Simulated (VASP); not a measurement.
# BiPO (P3m1) in VASP: single point with PBE+D3(BJ)

Aim: the single point of BiPO with PBE+D3(BJ).

Program: VASP 6.6.1. These are calculated values, not measurements. Logs are shortened: lines on timing, memory, paths and dates and some standing lists are left out, and cuts for length are marked.

## Step 1: The cell of the first run

Symmetry: P3m1, No. 156, trigonal system. Conventional cell: a = 3.450 Å, b = 3.450 Å, c = 5.500 Å, α = 90.00°, β = 90.00°, γ = 120.00°. Bi (site symmetry 3m) has 3 O at 2.32 Å and 3 P at 2.95 Å within 3.1 Å. P (site symmetry 3m) has 6 O at 2.91 to 3.92 Å and 6 Bi at 2.95 to 3.87 Å and 6 P at 3.45 Å within 4.0 Å. O (site symmetry 3m) has 3 Bi at 2.32 Å and 3 P at 2.91 Å within 3.1 Å.

## Step 2: Single point, PBE+D3(BJ)

Contents of INCAR:

```
SYSTEM = BiPO
ALGO = Normal
EDIFF = 1E-6
ENCUT = 600
GGA = PE
GGA_COMPAT = .FALSE.
ISIF = 2
ISMEAR = 0
IVDW = 12
LASPH = .TRUE.
LCHARG = .TRUE.
LELF = .TRUE.
LREAL = .FALSE.
LVHAR = .TRUE.
LWAVE = .FALSE.
NBANDS = 20
NELM = 120
PREC = Accurate
SIGMA = 0.1
```

Contents of KPOINTS:

```
k-points
0
G
  6 6 4
  0 0 0
```

Contents of POSCAR:

```
BiPO
1.0
    3.4502185396      0.0000000031      0.0000000000
   -1.7251092725      2.9879769024      0.0000000000
    0.0000000000      0.0000000000      5.5003324188
Bi P O
1 1 1
Direct
    0.6666666667      0.3333333333      0.6324327586
    0.0000000000      0.0000000000      0.0289531650
    0.3333333333      0.6666666667      0.4146693665
```

Potentials or basis: VASP PAW PBE potentials, release 64 (Bi_d, P, O).

The run is started by

```console
cat potpaw_PBE.64/Bi_d/POTCAR potpaw_PBE.64/P/POTCAR potpaw_PBE.64/O/POTCAR > POTCAR
mpirun -np 1 vasp_std > vasp.out
```

OUTCAR:

```text
SYSTEM = BiPO
   EDIFF = 1E-6
   ENCUT = 600
   GGA = PE
   ISIF = 2
   ISMEAR = 0
   IVDW = 12
   LASPH = .TRUE.
   LREAL = .FALSE.
   NELM = 120
   PREC = Accurate
 IVDW          = 12

 ion  position               nearest neighbor table
   1  0.667  0.333  0.632-   3 2.32   3 2.32   3 2.32   2 2.95   2 2.95   2 2.95
   2  0.000  0.000  0.029-   1 2.95   1 2.95   1 2.95
   3  0.333  0.667  0.415-   1 2.32   1 2.32   1 2.32

  LATTYP: Found a hexagonal cell.
 ALAT       =     3.4502185396
 C/A-ratio  =     1.5941982676

  Lattice vectors:

 A1 = (   3.4502185396,   0.0000000031,   0.0000000000)
 A2 = (  -1.7251092725,   2.9879769024,   0.0000000000)
 A3 = (   0.0000000000,   0.0000000000,   5.5003324188)

Analysis of symmetry for initial positions (statically):
=====================================================================
 Subroutine PRICEL returns:
 Original cell was already a primitive cell.

 Routine SETGRP: Setting up the symmetry group for a
 hexagonal supercell.

 Subroutine GETGRP returns: Found  6 space group operations
 (whereof  6 operations were pure point group operations)
 out of a pool of 24 trial point group operations.

The static configuration has the point symmetry C_3v.

Analysis of symmetry for dynamics (positions and initial velocities):
=====================================================================
 Subroutine PRICEL returns:
 Original cell was already a primitive cell.

 Routine SETGRP: Setting up the symmetry group for a
 hexagonal supercell.

 Subroutine GETGRP returns: Found  6 space group operations
 (whereof  6 operations were pure point group operations)
 out of a pool of 24 trial point group operations.

The dynamic configuration has the point symmetry C_3v.

 Subroutine INISYM returns: Found  6 space group operations
 (whereof  6 operations are pure point group operations),
 and found     1 'primitive' translations

----------------------------------------------------------------------------------------

                                     Primitive cell

  volume of cell :      56.7039

  direct lattice vectors                    reciprocal lattice vectors
     3.450218540  0.000000003  0.000000000     0.289836713  0.167337304  0.000000000
    -1.725109272  2.987976902  0.000000000    -0.000000000  0.334674608  0.000000000
     0.000000000  0.000000000  5.500332419     0.000000000  0.000000000  0.181807193

  length of vectors
     3.450218540  3.450218540  5.500332419     0.334674608  0.334674608  0.181807193

  position of ions in fractional coordinates (direct lattice)
     0.666666667  0.333333333  0.632432759
     0.000000000  0.000000000  0.028953165
     0.333333333  0.666666667  0.414669367

  ion indices of the primitive-cell ions
   primitive index   ion index
                 1           1
                 2           2
                 3           3

----------------------------------------------------------------------------------------

 KPOINTS: k-points

Automatic generation of k-mesh.
 Grid dimensions read from file:
 generate k-points for:    6    6    4

 Generating k-lattice:

  Cartesian coordinates                     Fractional coordinates (reciprocal lattice)
     0.048306119  0.027889551  0.000000000     0.166666667  0.000000000  0.000000000
    -0.000000000  0.055779101  0.000000000     0.000000000  0.166666667  0.000000000
     0.000000000  0.000000000  0.045451798     0.000000000  0.000000000  0.250000000

  Length of vectors
     0.055779101  0.055779101  0.045451798

  Shift w.r.t. Gamma in fractional coordinates (k-lattice)
     0.000000000  0.000000000  0.000000000

 Subroutine IBZKPT returns following result:
 ===========================================

 Found     24 irreducible k-points:

 Following reciprocal coordinates:
            Coordinates               Weight
  0.000000  0.000000  0.000000      1.000000
  0.166667  0.000000  0.000000      6.000000
  0.333333  0.000000  0.000000      6.000000
  0.500000  0.000000  0.000000      3.000000
  0.166667  0.166667  0.000000      6.000000
  0.333333  0.166667  0.000000     12.000000
[... 16 lines left out ...]
  0.333333  0.166667  0.500000     12.000000
  0.333333  0.333333  0.500000      2.000000
   k-points           NKPTS =     24   k-points in BZ     NKDIM =     24   number of bands    NBANDS=     20
   number of dos      NEDOS =    301   number of ions     NIONS =      3
   total plane-waves  NPLWV =  37632
   dimension x,y,z NGX =    28 NGY =   28 NGZ =   48
   dimension x,y,z NGXF=    56 NGYF=   56 NGZF=   96
   ions per type =               1   1   1
   NGX,Y,Z   is equivalent  to a cutoff of  13.49, 13.49, 14.51 a.u.
   NGXF,Y,Z  is equivalent  to a cutoff of  26.98, 26.98, 29.02 a.u.
 SYSTEM =  BiPO
   PREC   = accura    normal or accurate (medium, high low for compatibility)
   ISTART =      0    job   : 0-new  1-cont  2-samecut
   ICHARG =      2    charge: 1-file 2-atom 10-const
   ISPIN  =      1    spin polarized calculation?
   LNONCOLLINEAR =      F non collinear calculations
   LSORBIT =      F    spin-orbit coupling
   LASPH  =      T    aspherical Exc in radial PAW
   ENCUT  =  600.0 eV  44.10 Ry    6.64 a.u.   6.89  6.89 10.99*2*pi/ulx,y,z
   NELM   =    120;   NELMIN=  2; NELMDL= -5     # of ELM steps
   EDIFF  = 0.1E-05   stopping-criterion for ELM
   LREAL  =      F    real-space projection
   EDIFFG = 0.1E-04   stopping-criterion for IOM
   NSW    =      0    number of steps for IOM
   IBRION =     -1    ionic relax: 0-MD 1-quasi-New 2-CG
   NFREE  =      0    steps in history (QN), initial steepest desc. (CG)
   ISIF   =      2    stress and relaxation
   ISYM   =      2    0-nonsym 1-usesym 2-fastsym
   POTIM  = 0.5000    time-step for ionic-motion
   TEBEG  =    0.0;   TEEND  =   0.0 temperature during run
   PSTRESS=    0.0 pullay stress
   NELECT =      26.0000    total number of electrons
   NUPDOWN=      -1.0000    fix difference up-down
   EMIN   =  10.00;   EMAX   =-10.00  energy-range for DOS
   EFERMI =   0.00;   METHOD = LEGACY
   ISMEAR =     0;   SIGMA  =   0.10  broadening in eV -4-tet -1-fermi 0-gaus
   EFERMI_NEDOS =   21; number of points for ismear=-14 and -15
   IALGO  =     38    algorithm
   IMIX   =      4    mixing-type and parameters
     AMIX     =   0.40;   BMIX     =  1.00
     AMIX_MAG =   1.60;   BMIX_MAG =  1.00
  volume/ion in A,a.u.               =      18.90       127.55
  Fermi-wavevector in a.u.,A,eV,Ry     =   1.262394  2.385579 21.682780  1.593639
  Thomas-Fermi vector in A             =   2.395805
   LORBIT       =      0    0 simple, 1 ext, 2 COOP (PROOUT), +10 PAW based schemes
   GGA     = PE    functional components
   LHFCALC =     F    Hartree Fock is set to
   AEXX    =    0.0000 exact exchange contribution
   IVDW    =    12    specifies the selected vdW correction
   LEPSILON=     F    determine dielectric tensor
   LRPA    =     F    only Hartree local field effects (RPA)
 non-spin polarized calculation
 Gauss-broadening in eV      SIGMA  =   0.10
  energy-cutoff  :      600.00
  volume of cell :       56.70
 maximum number of plane-waves:      1905
   NGX = 13   NGY = 13   NGZ = 21

 number of electron      25.9999999 magnetization

 Free energy of the ion-electron system (eV)
  ---------------------------------------------------
  ext. energy  EPLUGINS =         0.00000000
  ---------------------------------------------------
  free energy    TOTEN  =       -13.61063646 eV

  energy without entropy =      -13.59800683  energy(sigma->0) =      -13.60432165

 E-fermi :   6.5702     XC(G=0): -10.4273

 val. band max:        6.5607896471   @ k =   0.3333   0.1667   0.5000
 cond. band min:       6.5914547872   @ k =   0.1667   0.1667   0.0000
 fundamental gap:      0.0306651400
 Fermi energy:         6.5701571319

 k-point     1 :       0.0000    0.0000    0.0000
  band No.  band energies     occupation
      1     -16.5463      2.00000
      2     -16.5463      2.00000
      3     -16.5217      2.00000
      4     -16.3976      2.00000
      5     -16.3976      2.00000
      6     -12.2861      2.00000
[... 12 lines left out ...]
     19      16.6508      0.00000
     20      16.6508      0.00000

 k-point     2 :       0.1667    0.0000    0.0000
  band No.  band energies     occupation
      1     -16.5818      2.00000
      2     -16.5031      2.00000
      3     -16.4866      2.00000
      4     -16.4344      2.00000
      5     -16.4039      2.00000
      6     -12.0486      2.00000
[... 12 lines left out ...]
     19      15.9136      0.00000
     20      17.1304      0.00000

 k-point     3 :       0.3333    0.0000    0.0000
  band No.  band energies     occupation
      1     -16.6626      2.00000
      2     -16.4996      2.00000
      3     -16.4214      2.00000
      4     -16.4112      2.00000
      5     -16.4100      2.00000
      6     -11.5196      2.00000
[... 12 lines left out ...]
     19      16.7541      0.00000
     20      18.3997      0.00000

 k-point     4 :       0.5000    0.0000    0.0000
  band No.  band energies     occupation
      1     -16.7063      2.00000
      2     -16.5221      2.00000
      3     -16.4236      2.00000
      4     -16.3786      2.00000
      5     -16.3694      2.00000
      6     -11.2192      2.00000
[... 12 lines left out ...]
     19      16.8431      0.00000
     20      18.5281      0.00000

 k-point     5 :       0.1667    0.1667    0.0000
  band No.  band energies     occupation
      1     -16.6167      2.00000
      2     -16.4925      2.00000
      3     -16.4704      2.00000
      4     -16.4206      2.00000
      5     -16.4075      2.00000
      6     -11.6604      2.00000
[... 12 lines left out ...]
     19      15.0288      0.00000
     20      17.9091      0.00000
[... 353 lines left out ...]
      6     -11.2097      2.00000
[... 12 lines left out ...]
     19      15.3585      0.00000
     20      16.2208      0.00000

 k-point    22 :       0.1667    0.1667    0.5000
  band No.  band energies     occupation
      1     -16.6171      2.00000
      2     -16.4925      2.00000
      3     -16.4709      2.00000
      4     -16.4206      2.00000
      5     -16.4070      2.00000
      6     -11.6385      2.00000
[... 12 lines left out ...]
     19      15.2096      0.00000
     20      16.8387      0.00000

 k-point    23 :       0.3333    0.1667    0.5000
  band No.  band energies     occupation
      1     -16.6634      2.00000
      2     -16.5010      2.00000
      3     -16.4444      2.00000
      4     -16.4205      2.00000
      5     -16.3752      2.00000
      6     -11.2137      2.00000
[... 12 lines left out ...]
     19      15.7171      0.00000
     20      16.2565      0.00000

 k-point    24 :       0.3333    0.3333    0.5000
  band No.  band energies     occupation
      1     -16.6371      2.00000
      2     -16.4714      2.00000
      3     -16.4538      2.00000
      4     -16.4520      2.00000
      5     -16.3918      2.00000
      6     -11.0639      2.00000
[... 12 lines left out ...]
     19      16.0799      0.00000
     20      17.1417      0.00000

------------------------ aborting loop because EDIFF is reached ----------------------------------------

 Edisp (eV)   -0.97354

 E8    (eV) :    -0.4125

  FORCE on cell =-STRESS in cart. coord.  units (eV):
  Direction    XX          YY          ZZ          XY          YZ          ZX
  --------------------------------------------------------------------------------------
  -------------------------------------------------------------------------------------
  Total       0.07616     0.07616    -0.01524    -0.00000     0.00000     0.00000
  in kB       2.15179     2.15179    -0.43049    -0.00000     0.00000     0.00000
  external pressure =        1.29 kB  Pullay stress =        0.00 kB

 VOLUME and BASIS-vectors are now :
 -----------------------------------------------------------------------------
  energy-cutoff  :      600.00
  volume of cell :       56.70
      direct lattice vectors                 reciprocal lattice vectors
     3.450218540  0.000000003  0.000000000     0.289836713  0.167337304  0.000000000
    -1.725109272  2.987976902  0.000000000    -0.000000000  0.334674608  0.000000000
     0.000000000  0.000000000  5.500332419     0.000000000  0.000000000  0.181807193

 POSITION                                       TOTAL-FORCE (eV/Angst)
 -----------------------------------------------------------------------------------
      1.72511      0.99599      3.47859         0.000000     -0.000000      0.035327
      0.00000      0.00000      0.15925         0.000000     -0.000000     -0.003319
     -0.00000      1.99198      2.28082        -0.000000      0.000000     -0.032008
 -----------------------------------------------------------------------------------
    total drift:                                0.000001     -0.000000      0.000015

  FREE ENERGIE OF THE ION-ELECTRON SYSTEM (eV)
  ---------------------------------------------------
  free  energy   TOTEN  =       -14.5841754850 eV

  energy  without entropy=      -14.5715458590  energy(sigma->0) =      -14.57786067
```

Wall time 46 s (1 thread of Intel Xeon (Emerald Rapids), shared host); peak memory 0.21 GiB.

What came out:

| Property | Result |
| --- | --- |
| Free energy | -14.5842 eV |
| Pressure | 0.1 GPa |
| Largest force | 0.035 eV/Å |
| Band gap on the k mesh | zero (bands 13 and 14 overlap by 3.04 eV) |
| Dispersion energy per atom | -0.325 eV |

Forces in eV/Å, atoms in the order of the input:
```
Bi   0.000  0.000  0.035
P    0.000  0.000 -0.003
O    0.000  0.000 -0.032
```

Stress tensor (GPa, compression positive):
```
 0.22  0.00  0.00
 0.00  0.22  0.00
 0.00  0.00 -0.04
```

Caveat: spin-orbit coupling is left out, which moves the levels of the heavy elements.

The gap in the log of VASP goes by the Fermi energy; the results here count the filled bands.